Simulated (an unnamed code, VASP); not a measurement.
**LaScO3 in VASP and in the unnamed code**

POSCAR

```
LaScO3
1.0
    5.8035307700      0.0000000000      0.0000000000
    0.0000000000      8.1022583100      0.0000000000
    0.0000000000      0.0000000000      5.6850609100
La Sc O
4 4 12
Direct
    0.9553849100      0.2500000000      0.0114613500
    0.5446150900      0.7500000000      0.5114613500
    0.4553849100      0.2500000000      0.4885386500
    0.0446150900      0.7500000000      0.9885386500
    0.5000000000      0.0000000000      0.0000000000
    0.0000000000      0.0000000000      0.5000000000
    0.0000000000      0.5000000000      0.5000000000
    0.5000000000      0.5000000000      0.0000000000
    0.5337734100      0.2500000000      0.8994801500
    0.9662265900      0.7500000000      0.3994801500
    0.0337734100      0.2500000000      0.6005198500
    0.4662265900      0.7500000000      0.1005198500
    0.2962783300      0.9464756800      0.7036204100
    0.2037216700      0.0535243200      0.2036204100
    0.7962783300      0.5535243200      0.7963795900
    0.7037216700      0.4464756800      0.2963795900
    0.7037216700      0.0535243200      0.2963795900
    0.7962783300      0.9464756800      0.7963795900
    0.2037216700      0.4464756800      0.2036204100
    0.2962783300      0.5535243200      0.7036204100
```

Contents of INCAR.step1:

```
PREC = Accurate ; ENCUT = 580
ISMEAR = -1 ; SIGMA = 0.02
LREAL = F ; LASPH = T
NELM = 200 ; NBANDS = 96
GGA = PE ; ALGO = Normal
EDIFF = 1E-5 ; LWAVE = T
LCHARG = F ; GGA_COMPAT = F
LMAXMIX = 6
```

INCAR.step2

```
PREC = Accurate ; ENCUT = 580
EDIFF = 1E-7 ; ISMEAR = -1
SIGMA = 0.02 ; LREAL = F
LASPH = T ; NELM = 200
ALGO = Normal ; ISIF = 2
LWAVE = F ; LCHARG = F
METAGGA = R2SCAN ; LMIXTAU = T
LEFG = T ; NBANDS = 96
ISTART = 1 ; GGA_COMPAT = F
LMAXMIX = 6
```

File KPOINTS:

```
regular mesh
0
Gamma
  4 3 4
```

Input for the unnamed code:

```yaml
crystal:
  lattice:
    - [5.80353077, 0.0, 0.0]
    - [0.0, 8.10225831, 0.0]
    - [0.0, 0.0, 5.68506091]
  atoms:
    - { symbol: La, position: [0.95538491, 0.25, 0.01146135] }
    - { symbol: La, position: [0.54461509, 0.75, 0.51146135] }
    - { symbol: La, position: [0.45538491, 0.25, 0.48853865] }
    - { symbol: La, position: [0.04461509, 0.75, 0.98853865] }
    - { symbol: Sc, position: [0.5, 0.0, 0.0] }
    - { symbol: Sc, position: [0.0, 0.0, 0.5] }
    - { symbol: Sc, position: [0.0, 0.5, 0.5] }
    - { symbol: Sc, position: [0.5, 0.5, 0.0] }
    - { symbol: O, position: [0.53377341, 0.25, 0.89948015] }
    - { symbol: O, position: [0.96622659, 0.75, 0.39948015] }
    - { symbol: O, position: [0.03377341, 0.25, 0.60051985] }
    - { symbol: O, position: [0.46622659, 0.75, 0.10051985] }
    - { symbol: O, position: [0.29627833, 0.94647568, 0.70362041] }
    - { symbol: O, position: [0.20372167, 0.05352432, 0.20362041] }
    - { symbol: O, position: [0.79627833, 0.55352432, 0.79637959] }
    - { symbol: O, position: [0.70372167, 0.44647568, 0.29637959] }
    - { symbol: O, position: [0.70372167, 0.05352432, 0.29637959] }
    - { symbol: O, position: [0.79627833, 0.94647568, 0.79637959] }
    - { symbol: O, position: [0.20372167, 0.44647568, 0.20362041] }
    - { symbol: O, position: [0.29627833, 0.55352432, 0.70362041] }
kpoints:
  mp_grid: { grid: [4, 3, 4] }
scf:
  occupations: { method: fermi_dirac, width: 0.02 }
hamiltonian:
  xc: r2scan
  pseudopotentials: { kind: paw }
output:
  forces: true
  stress: true
  populations: true
  efg:
    quadrupole_moments_barn: { La: 0.206, Sc: -0.22, O: -0.02558 }
    contact_densities: true
```

Alike in both runs: task electric field gradients; functional r2SCAN; k mesh 4 × 3 × 4; occupations fermi-dirac, width 0.02 eV; no spin polarisation.

|  | VASP | unnamed code |
| --- | --- | --- |
| version | VASP 6.6.1 | unnamed code |
| potentials or method | VASP PAW PBE potentials, release 64 (La, Sc_sv, O) | plane-wave PAW, scalar-relativistic |
| plane-wave cutoff (eV) | 580 | 500 |
| valence electrons in the cell | 160 | 160 |

```tsv
	VASP	unnamed code	unnamed code less VASP
gap on the k mesh at the Fermi level (eV)	4.52	4.50	-0.027
pressure (GPa)	0.1	-0.4	-0.46
traceless stress, the component that is largest in VASP (GPa)	-0.14	-0.14	+0.004
rms of the force components (eV/Å)	0.008	0.037	+0.0287
size of Vzz on the site where it differs most (V/Å²)	128.8	130.5	+1.72
```

VASP's potentials were made for PBE, not for r2SCAN. Atom by atom the forces differ by 0.029 eV/Å (rms over components). With one functional, cell and mesh, what is left measures potentials, basis and numerics.

Spin-orbit coupling is off throughout.

Time and hardware:

- unnamed code: 140 s of wall time on 1 thread of an Arm Neoverse V1, started by `dft run input.yaml --threads 1 --pin off --max-ram 2560MiB --backend cpu --events-out ev --progress --plain --runs-dir out`.

Each time is that of a single run on a host shared with other jobs, which can slow it. A time includes anything else that the run computed. The unnamed code was a development build.
